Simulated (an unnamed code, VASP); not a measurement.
**Two plane-wave programs on Hf2ZrTe6**

```xyz
9
Lattice="6.8949 0.0000 0.0000 -3.4475 5.9712 0.0000 0.0000 0.0000 7.1580" Properties=species:S:1:pos:R:3 pbc="T T T"
Zr    0.0000    0.0000    0.0000
Hf    3.4475    1.9904    0.0000
Hf    0.0000    3.9808    0.0000
Te    1.1565    2.0031    5.3804
Te   -2.2909    3.9680    5.3804
Te    4.5819    0.0000    5.3804
Te   -1.1565    2.0031    1.7777
Te    2.2909    3.9680    1.7777
Te    2.3130    0.0000    1.7777
```

Alike in both runs: task single point; functional PBE; k mesh 3 × 3 × 4; occupations gaussian, width 0.1 eV; collinear spin.

|  | VASP | unnamed code |
| --- | --- | --- |
| version | VASP 6.6.1 | unnamed code |
| potentials or method | VASP PAW PBE potentials, release 64 (Zr_sv, Hf_pv, Te) | scalar-relativistic, plane waves, PAW |
| plane-wave cutoff (eV) | 500 | 420 |
| valence electrons in the cell | 68 | 160 |

|  | VASP | unnamed code | unnamed code less VASP |
| --- | --- | --- | --- |
| gap on the k mesh at the Fermi level (eV) | none | none | - |
| pressure (GPa) | -0.4 | -0.3 | +0.10 |
| traceless stress, the component that is largest in VASP (GPa) | 0.66 | 0.64 | -0.012 |
| rms of the force components (eV/Å) | 0.024 | 0.024 | -0.0006 |
| net moment per atom (μB) | 0.00 | 0.00 | 0.000 |

Atom by atom the forces differ by 0.009 eV/Å (rms over components). A gap of «none» marks a metal or a gap that the smearing closes. VASP's potentials hold 68 valence electrons a cell and the unnamed code's 160, so a difference there can come from the potentials and not from the codes. The unnamed code's warnings: seeded moment not kept.

Neither program's run includes spin-orbit coupling.

Time and hardware:

- unnamed code: 14 s of wall time on 4 threads of an Arm Neoverse V2, started by `dft run input.yaml --threads 4 --pin off --max-ram 8192MiB --backend cpu --events-out ev --progress --plain --runs-dir out`.

Each run was timed once on a host shared with other jobs, which can slow it. A time includes anything else that the run computed. The unnamed code was a development build.
